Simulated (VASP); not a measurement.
# BN in VASP: further runs

Runs on BN. Level: LDA. Tasks: single point.

Everything below comes from runs of VASP 6.6.1. Logs are shortened: lines on timing, memory, paths and dates and some standing lists are left out, and cuts for length are marked.

**1. The cell of the first run**

Symmetry: P6_3/mmc, No. 194, hexagonal system. The conventional cell has a = 2.489 Å, b = 2.489 Å, c = 6.462 Å, α = 90.00°, β = 90.00°, γ = 120.00°. B (site symmetry -6m2) has 3 N at 1.44 Å within 1.9 Å. N (site symmetry -6m2) has 3 B at 1.44 Å within 1.9 Å.

**2. Single point, LDA (z stretched by -0.5 %, x and y held)**

File INCAR:

```
PREC     = Accurate       # precision mode
ENCUT    = 600            # plane-wave cutoff, eV
EDIFF    = 1E-6           # SCF threshold, eV
ISMEAR   = 0              # smearing method
SIGMA    = 0.01           # smearing width, eV
LREAL    = F              # projectors in reciprocal space
LASPH    = T              # aspherical terms in the spheres
NELM     = 120            # most SCF steps
ALGO     = Normal         # electronic algorithm
ISIF     = 2              # what is computed and relaxed
LWAVE    = F              # write WAVECAR
LCHARG   = F              # write CHGCAR
NBANDS   = 16             # bands
GGA_COMPAT= F
```

File KPOINTS:

```
Automatic mesh
0
Gamma
  10 10 4
```

File POSCAR:

```
BN
1.0
    2.4889407241      0.0000000000      0.0000000000
   -1.2444703620      2.1554858956      0.0000000000
    0.0000000000      0.0000000000      6.4618481708
B N
2 2
Direct
    0.3333333333      0.6666666667      0.2500000000
    0.6666666667      0.3333333333      0.7500000000
    0.3333333333      0.6666666667      0.7500000000
    0.6666666667      0.3333333333      0.2500000000
```

Potentials or basis: VASP PAW LDA potentials, release 64 (B, N).

Launch:

```console
cat potpaw_LDA.64/B/POTCAR potpaw_LDA.64/N/POTCAR > POTCAR
mpirun -np 1 vasp_std > vasp.out
```

OUTCAR:

```text
PREC = Accurate
   ENCUT = 600
   EDIFF = 1E-6
   ISMEAR = 0
   LREAL = F
   LASPH = T
   NELM = 120
   ISIF = 2

 ion  position               nearest neighbor table
   1  0.333  0.667  0.250-   4 1.44   4 1.44   4 1.44
   2  0.667  0.333  0.750-   3 1.44   3 1.44   3 1.44
   3  0.333  0.667  0.750-   2 1.44   2 1.44   2 1.44
   4  0.667  0.333  0.250-   1 1.44   1 1.44   1 1.44

  LATTYP: Found a hexagonal cell.
 ALAT       =     2.4889407241
 C/A-ratio  =     2.5962242123

  Lattice vectors:

 A1 = (   2.4889407241,   0.0000000000,   0.0000000000)
 A2 = (  -1.2444703620,   2.1554858956,   0.0000000000)
 A3 = (   0.0000000000,   0.0000000000,   6.4618481708)

Analysis of symmetry for initial positions (statically):
=====================================================================
 Subroutine PRICEL returns:
 Original cell was already a primitive cell.

 Routine SETGRP: Setting up the symmetry group for a
 hexagonal supercell.

 Subroutine GETGRP returns: Found 24 space group operations
 (whereof 12 operations were pure point group operations)
 out of a pool of 24 trial point group operations.

The static configuration has the point symmetry D_3d.
 The point group associated with its full space group is D_6h.

Analysis of symmetry for dynamics (positions and initial velocities):
=====================================================================
 Subroutine PRICEL returns:
 Original cell was already a primitive cell.

 Routine SETGRP: Setting up the symmetry group for a
 hexagonal supercell.

 Subroutine GETGRP returns: Found 24 space group operations
 (whereof 12 operations were pure point group operations)
 out of a pool of 24 trial point group operations.

The dynamic configuration has the point symmetry D_3d.
 The point group associated with its full space group is D_6h.

 Subroutine INISYM returns: Found 24 space group operations
 (whereof 12 operations are pure point group operations),
 and found     1 'primitive' translations

----------------------------------------------------------------------------------------

                                     Primitive cell

  volume of cell :      34.6670

  direct lattice vectors                    reciprocal lattice vectors
     2.488940724  0.000000000  0.000000000     0.401777347  0.231966259  0.000000000
    -1.244470362  2.155485896  0.000000000     0.000000000  0.463932518  0.000000000
     0.000000000  0.000000000  6.461848171     0.000000000  0.000000000  0.154754487

  length of vectors
     2.488940724  2.488940724  6.461848171     0.463932518  0.463932518  0.154754487

  position of ions in fractional coordinates (direct lattice)
     0.333333333  0.666666667  0.250000000
     0.666666667  0.333333333  0.750000000
     0.333333333  0.666666667  0.750000000
     0.666666667  0.333333333  0.250000000

  ion indices of the primitive-cell ions
   primitive index   ion index
                 1           1
                 2           2
                 3           3
                 4           4

----------------------------------------------------------------------------------------

 KPOINTS: Automatic mesh

Automatic generation of k-mesh.
 Grid dimensions read from file:
 generate k-points for:   10   10    4

 Generating k-lattice:

  Cartesian coordinates                     Fractional coordinates (reciprocal lattice)
     0.040177735  0.023196626  0.000000000     0.100000000 -0.000000000  0.000000000
     0.000000000  0.046393252  0.000000000     0.000000000  0.100000000  0.000000000
     0.000000000  0.000000000  0.038688622     0.000000000  0.000000000  0.250000000

  Length of vectors
     0.046393252  0.046393252  0.038688622

  Shift w.r.t. Gamma in fractional coordinates (k-lattice)
     0.000000000  0.000000000  0.000000000

 Subroutine IBZKPT returns following result:
 ===========================================

 Found     42 irreducible k-points:

 Following reciprocal coordinates:
            Coordinates               Weight
  0.000000  0.000000  0.000000      1.000000
  0.100000 -0.000000  0.000000      6.000000
  0.200000 -0.000000  0.000000      6.000000
  0.300000 -0.000000  0.000000      6.000000
  0.400000 -0.000000  0.000000      6.000000
  0.500000  0.000000  0.000000      3.000000
[... 16 lines left out ...]
  0.300000  0.100000  0.250000     24.000000
  0.400000  0.100000  0.250000     24.000000
 [... further k-points ...]
   k-points           NKPTS =     42   k-points in BZ     NKDIM =     42   number of bands    NBANDS=     16
   number of dos      NEDOS =    301   number of ions     NIONS =      4
   total plane-waves  NPLWV =  21600
   dimension x,y,z NGX =    20 NGY =   20 NGZ =   54
   dimension x,y,z NGXF=    40 NGYF=   40 NGZF=  108
   ions per type =               2   2
   NGX,Y,Z   is equivalent  to a cutoff of  13.36, 13.36, 13.89 a.u.
   NGXF,Y,Z  is equivalent  to a cutoff of  26.72, 26.72, 27.79 a.u.
 SYSTEM =  unknown system
   PREC   = accura    normal or accurate (medium, high low for compatibility)
   ISTART =      0    job   : 0-new  1-cont  2-samecut
   ICHARG =      2    charge: 1-file 2-atom 10-const
   ISPIN  =      1    spin polarized calculation?
   LNONCOLLINEAR =      F non collinear calculations
   LSORBIT =      F    spin-orbit coupling
   LASPH  =      T    aspherical Exc in radial PAW
   ENCUT  =  600.0 eV  44.10 Ry    6.64 a.u.   4.97  4.97 12.91*2*pi/ulx,y,z
   NELM   =    120;   NELMIN=  2; NELMDL= -5     # of ELM steps
   EDIFF  = 0.1E-05   stopping-criterion for ELM
   LREAL  =      F    real-space projection
   EDIFFG = 0.1E-04   stopping-criterion for IOM
   NSW    =      0    number of steps for IOM
   IBRION =     -1    ionic relax: 0-MD 1-quasi-New 2-CG
   NFREE  =      0    steps in history (QN), initial steepest desc. (CG)
   ISIF   =      2    stress and relaxation
   ISYM   =      2    0-nonsym 1-usesym 2-fastsym
   POTIM  = 0.5000    time-step for ionic-motion
   TEBEG  =    0.0;   TEEND  =   0.0 temperature during run
   PSTRESS=    0.0 pullay stress
   NELECT =      16.0000    total number of electrons
   NUPDOWN=      -1.0000    fix difference up-down
   EMIN   =  10.00;   EMAX   =-10.00  energy-range for DOS
   EFERMI =   0.00;   METHOD = LEGACY
   ISMEAR =     0;   SIGMA  =   0.01  broadening in eV -4-tet -1-fermi 0-gaus
   EFERMI_NEDOS =   21; number of points for ismear=-14 and -15
   IALGO  =     38    algorithm
   IMIX   =      4    mixing-type and parameters
     AMIX     =   0.40;   BMIX     =  1.00
     AMIX_MAG =   1.60;   BMIX_MAG =  1.00
  volume/ion in A,a.u.               =       8.67        58.49
  Fermi-wavevector in a.u.,A,eV,Ry     =   1.265152  2.390790 21.777611  1.600609
  Thomas-Fermi vector in A             =   2.398420
   LORBIT       =      0    0 simple, 1 ext, 2 COOP (PROOUT), +10 PAW based schemes
   GGA     = CA    functional components
   LHFCALC =     F    Hartree Fock is set to
   AEXX    =    0.0000 exact exchange contribution
   IVDW    =     0    specifies the selected vdW correction
   LEPSILON=     F    determine dielectric tensor
   LRPA    =     F    only Hartree local field effects (RPA)
 non-spin polarized calculation
 Gauss-broadening in eV      SIGMA  =   0.01
  energy-cutoff  :      600.00
  volume of cell :       34.67
 maximum number of plane-waves:      1180
 NGX is ok and might be reduce to    20

 number of electron      16.0000001 magnetization

 Free energy of the ion-electron system (eV)
  ---------------------------------------------------
  ext. energy  EPLUGINS =         0.00000000
  ---------------------------------------------------
  free energy    TOTEN  =       -38.58517512 eV

  energy without entropy =      -38.58517512  energy(sigma->0) =      -38.58517512

 E-fermi :   2.6107     XC(G=0): -10.7292

 val. band max:        2.5161207698   @ k =   0.3000   0.3000   0.0000
 cond. band min:       6.5184772678   @ k =   0.5000   0.0000   0.0000
 fundamental gap:      4.0023564980
 Fermi energy:         2.6107439044

 k-point     1 :       0.0000    0.0000    0.0000
  band No.  band energies     occupation
      1     -15.2748      2.00000
      2     -14.8917      2.00000
      3      -4.0934      2.00000
      4      -1.5911      2.00000
      5       1.1331      2.00000
      6       1.1331      2.00000
[... 8 lines left out ...]
     15      15.2323      0.00000
     16      15.5408      0.00000

 k-point     2 :       0.1000   -0.0000    0.0000
  band No.  band energies     occupation
      1     -15.0759      2.00000
      2     -14.7012      2.00000
      3      -3.8185      2.00000
      4      -1.3473      2.00000
      5       0.3521      2.00000
      6       0.3972      2.00000
[... 8 lines left out ...]
     15      15.0297      0.00000
     16      15.8366      0.00000

 k-point     3 :       0.2000   -0.0000    0.0000
  band No.  band energies     occupation
      1     -14.4941      2.00000
      2     -14.1454      2.00000
      3      -3.0078      2.00000
      4      -1.5288      2.00000
      5      -1.4632      2.00000
      6      -0.6388      2.00000
[... 8 lines left out ...]
     15      17.1710      0.00000
     16      17.2621      0.00000

 k-point     4 :       0.3000   -0.0000    0.0000
  band No.  band energies     occupation
      1     -13.5895      2.00000
      2     -13.2893      2.00000
      3      -3.7404      2.00000
      4      -3.6408      2.00000
      5      -1.7187      2.00000
      6      -0.9374      2.00000
[... 8 lines left out ...]
     15      18.2022      0.00000
     16      20.0907      0.00000
[... 324 lines left out ...]
 k-point    22 :       0.2000    0.1000    0.2500
  band No.  band energies     occupation
      1     -13.8932      2.00000
      2     -13.6664      2.00000
      3      -2.7302      2.00000
      4      -2.6757      2.00000
      5      -1.9246      2.00000
      6      -0.9876      2.00000
[... 8 lines left out ...]
     15      17.7581      0.00000
     16      17.9633      0.00000

 k-point    23 :       0.3000    0.1000    0.2500
  band No.  band energies     occupation
      1     -12.9045      2.00000
      2     -12.7237      2.00000
      3      -4.7217      2.00000
      4      -4.6498      2.00000
      5      -1.7909      2.00000
      6      -1.7307      2.00000
[... 8 lines left out ...]
     15      18.3447      0.00000
     16      20.1327      0.00000

 k-point    24 :       0.4000    0.1000    0.2500
  band No.  band energies     occupation
      1     -12.0097      2.00000
      2     -11.9145      2.00000
      3      -6.1549      2.00000
      4      -6.0883      2.00000
      5      -2.2167      2.00000
      6      -2.1528      2.00000
[... 8 lines left out ...]
     15      17.7086      0.00000
     16      20.9192      0.00000

 [... further k-points ...]

------------------------ aborting loop because EDIFF is reached ----------------------------------------

  FORCE on cell =-STRESS in cart. coord.  units (eV):
  Direction    XX          YY          ZZ          XY          YZ          ZX
  --------------------------------------------------------------------------------------
  -------------------------------------------------------------------------------------
  Total        0.1248385      0.1248385     -0.0290101      0.0000000      0.0000000      0.0000000
  in kB        5.7695602      5.7695602     -1.3407371      0.0000000      0.0000000      0.0000000
  external PRESSURE =       3.3994611 kB  Pullay stress =       0.0000000 kB

 VOLUME and BASIS-vectors are now :
 -----------------------------------------------------------------------------
  energy-cutoff  :      600.00
  volume of cell :       34.67
      direct lattice vectors                 reciprocal lattice vectors
     2.488940724  0.000000000  0.000000000     0.401777347  0.231966259  0.000000000
    -1.244470362  2.155485896  0.000000000     0.000000000  0.463932518  0.000000000
     0.000000000  0.000000000  6.461848171     0.000000000  0.000000000  0.154754487

 POSITION                                       TOTAL-FORCE (eV/Angst)
 -----------------------------------------------------------------------------------
     -0.00000      1.43699      1.61546         0.000000     -0.000000      0.000000
      1.24447      0.71850      4.84639        -0.000000      0.000000      0.000000
     -0.00000      1.43699      4.84639         0.000000      0.000000      0.000000
      1.24447      0.71850      1.61546        -0.000000     -0.000000      0.000000
 -----------------------------------------------------------------------------------
    total drift:                               -0.000000      0.000000      0.000000

  FREE ENERGIE OF THE ION-ELECTRON SYSTEM (eV)
  ---------------------------------------------------
  free  energy   TOTEN  =       -38.5851751227 eV

  energy  without entropy=      -38.5851751227  energy(sigma->0) =      -38.58517512
```

Run time: 16 s. Hardware: 1 thread of Intel Xeon 8481C, shared host; peak memory 0.15 GiB.

Results:

| Quantity | Value |
| --- | --- |
| Free energy | -38.5852 eV |
| Pressure | 0.3 GPa |
| Band gap on the k mesh | 4.00 eV (least direct gap 4.45 eV) |

Levels at points of the mesh, in eV from the valence-band top:
| k point | band 6 | band 7 | band 8 | band 9 | band 10 | band 11 |
| --- | --- | --- | --- | --- | --- | --- |
| (0.00, 0.00, 0.00) | -1.38 | -1.33 | -1.33 | 5.07 | 10.38 | 11.51 |
| (0.50, 0.00, 0.00) | -4.17 | -1.65 | -0.45 | 4.00 | 5.63 | 9.60 |
| (0.00, 0.00, 0.50) | -1.36 | -1.36 | -1.36 | 7.66 | 7.66 | 11.58 |
| (0.50, 0.00, 0.50) | -4.21 | -1.02 | -1.02 | 4.52 | 4.52 | 10.05 |

Caveat: the cell differs from its parent crystal (z stretched by -0.5 %, x and y held).

**3. Single point, LDA (equal xy, yz and zx engineering shears of -0.5 %)**

File INCAR:

```
PREC = Accurate ; ENCUT = 600
EDIFF = 1E-6 ; ISMEAR = 0
SIGMA = 0.01 ; LREAL = False
LASPH = True ; NELM = 120
ALGO = Normal ; ISIF = 2
LWAVE = False ; LCHARG = False
GGA = CA ; NBANDS = 16
GGA_COMPAT = False
```

File KPOINTS:

```
regular mesh
0
Gamma
  10 10 4
```

File POSCAR:

```
BN
1.0
    2.4889407241     -0.0062223518     -0.0062223518
   -1.2498590768      2.1585970715     -0.0022775388
   -0.0162357994     -0.0162357994      6.4943197696
B N
2 2
Direct
    0.3318442786      0.6666393382      0.2499994483
    0.6681557214      0.3333606618      0.7500005517
    0.3354565649      0.6666999423      0.7500004839
    0.6645434351      0.3333000577      0.2499995161
```

Potentials or basis: VASP PAW LDA potentials, release 64 (B, N).

Launch:

```console
cat potpaw_LDA.64/B/POTCAR potpaw_LDA.64/N/POTCAR > POTCAR
mpirun -np 1 vasp_std > vasp.out
```

It took 79 s on 1 thread of Intel Xeon (Emerald Rapids), shared host; peak memory 0.22 GiB.

Results (log left out):

| Quantity | Value |
| --- | --- |
| Free energy | -38.5842 eV |
| Pressure | 0.3 GPa |
| Band gap on the k mesh | 4.00 eV (least direct gap 4.45 eV) |

Stress tensor (GPa, compression positive):
```
 0.56  1.75  0.02
 1.75  0.57  0.02
 0.02  0.02 -0.28
```

Levels at points of the mesh, in eV from the valence-band top:
| k point | band 4 | band 5 | band 6 | band 7 | band 8 | band 9 | band 10 | band 11 | band 12 | band 13 |
| --- | --- | --- | --- | --- | --- | --- | --- | --- | --- | --- |
| (0.00, 0.00, 0.00) | -4.14 | -1.42 | -1.37 | -1.35 | -1.31 | 5.03 | 10.31 | 11.47 | 11.53 | 11.62 |
| (0.50, 0.00, 0.00) | -8.92 | -4.31 | -4.23 | -1.61 | -0.44 | 4.02 | 5.62 | 9.53 | 9.96 | 12.42 |
| (0.00, 0.50, 0.00) | -8.93 | -4.25 | -4.17 | -1.64 | -0.46 | 4.01 | 5.60 | 9.59 | 10.05 | 12.40 |
| (0.50, 0.50, 0.00) | -8.94 | -4.20 | -4.12 | -1.66 | -0.49 | 4.00 | 5.58 | 9.65 | 10.15 | 12.38 |
| (0.00, 0.00, 0.50) | -5.52 | -1.39 | -1.39 | -1.33 | -1.33 | 7.59 | 7.59 | 11.55 | 11.55 | 11.61 |
| (0.50, 0.00, 0.50) | -8.96 | -4.27 | -4.27 | -1.01 | -0.99 | 4.51 | 4.58 | 9.96 | 9.96 | 13.33 |
| (0.00, 0.50, 0.50) | -8.97 | -4.21 | -4.21 | -1.03 | -1.01 | 4.50 | 4.55 | 10.04 | 10.04 | 13.33 |
| (0.50, 0.50, 0.50) | -8.99 | -4.16 | -4.16 | -1.05 | -1.04 | 4.49 | 4.51 | 10.13 | 10.13 | 13.34 |

Caveat: the cell differs from its parent crystal (equal xy, yz and zx engineering shears of -0.5 %). A k mesh can miss the band edges.

**4. Single point, LDA**

This run uses another cell than the first one, of 8.58 Å³/atom.

File INCAR:

```
SYSTEM = BN
ALGO = Normal
EDIFF = 1E-6
ENCUT = 600
GGA = CA
GGA_COMPAT = .False.
ISIF = 2
ISMEAR = 0
LASPH = .True.
LCHARG = .False.
LREAL = .False.
LWAVE = .False.
NBANDS = 16
NELM = 120
PREC = Accurate
SIGMA = 0.01
```

File KPOINTS:

```
k-points
0
Gamma
  10 10 4
  0 0 0
```

File POSCAR:

```
BN
1.0
    2.4764960205      0.0000000000      0.0000000000
   -1.2382480102      2.1447084661      0.0000000000
    0.0000000000      0.0000000000      6.4618481708
B N
2 2
Direct
    0.3333333333      0.6666666667      0.2500000000
    0.6666666667      0.3333333333      0.7500000000
    0.3333333333      0.6666666667      0.7500000000
    0.6666666667      0.3333333333      0.2500000000
```

Launch:

```console
cat potpaw_LDA.64/B/POTCAR potpaw_LDA.64/N/POTCAR > POTCAR
mpirun -np 1 vasp_std > vasp.out
```

It took 28 s on 1 thread of AMD EPYC (Zen 4), shared host; peak memory 0.12 GiB.

It converged, with:

* Free energy: -38.5769 eV
* Pressure: 4.3 GPa
* Band gap on the k mesh: 4.03 eV (least direct gap 4.49 eV)

Stress tensor (GPa, compression positive):
```
 6.45  0.00  0.00
 0.00  6.45  0.00
 0.00  0.00 -0.11
```

Levels at points of the mesh, in eV from the valence-band top:
| k point | band 4 | band 5 | band 6 | band 7 | band 8 | band 9 | band 10 | band 11 | band 12 | band 13 |
| --- | --- | --- | --- | --- | --- | --- | --- | --- | --- | --- |
| (0.00, 0.00, 0.00) | -4.19 | -1.36 | -1.36 | -1.32 | -1.32 | 5.06 | 10.43 | 11.63 | 11.63 | 11.79 |
| (0.50, 0.00, 0.00) | -8.99 | -4.27 | -4.19 | -1.66 | -0.46 | 4.03 | 5.66 | 9.73 | 10.22 | 12.48 |
| (0.00, 0.00, 0.50) | -5.59 | -1.34 | -1.34 | -1.34 | -1.34 | 7.68 | 7.68 | 11.71 | 11.71 | 11.71 |
| (0.50, 0.00, 0.50) | -9.03 | -4.23 | -4.23 | -1.03 | -1.03 | 4.55 | 4.55 | 10.21 | 10.21 | 13.47 |

Caveat: the stress differs along the axes, from -0 to 6 GPa.

**5. Summary**

| cell | gap on the mesh (eV) | pressure (GPa) |
| --- | --- | --- |
| a = 2.489, b = 2.489, c = 6.462 Å, angles 90.0, 90.0, 120.0°, 4 atoms, atomic positions A | 4.00 | 0.3 |
| a = 2.489, b = 2.494, c = 6.494 Å, angles 90.1, 90.3, 120.2°, 4 atoms, atomic positions B | 4.00 | 0.3 |
| a = 2.476, b = 2.476, c = 6.462 Å, angles 90.0, 90.0, 120.0°, 4 atoms, atomic positions A | 4.03 | 4.3 |

Alike in all rows: task single point; level LDA; potentials or basis VASP PAW LDA potentials, release 64 (B, N); no spin polarisation; k mesh 10 × 10 × 4; cutoff (eV) 600; smearing gaussian 0.01 eV.

Caveats: the stress differs along the axes, from -0 to 6 GPa (at least some runs).

Total energies depend on the potentials used, so only differences within one code and one set of settings carry meaning.
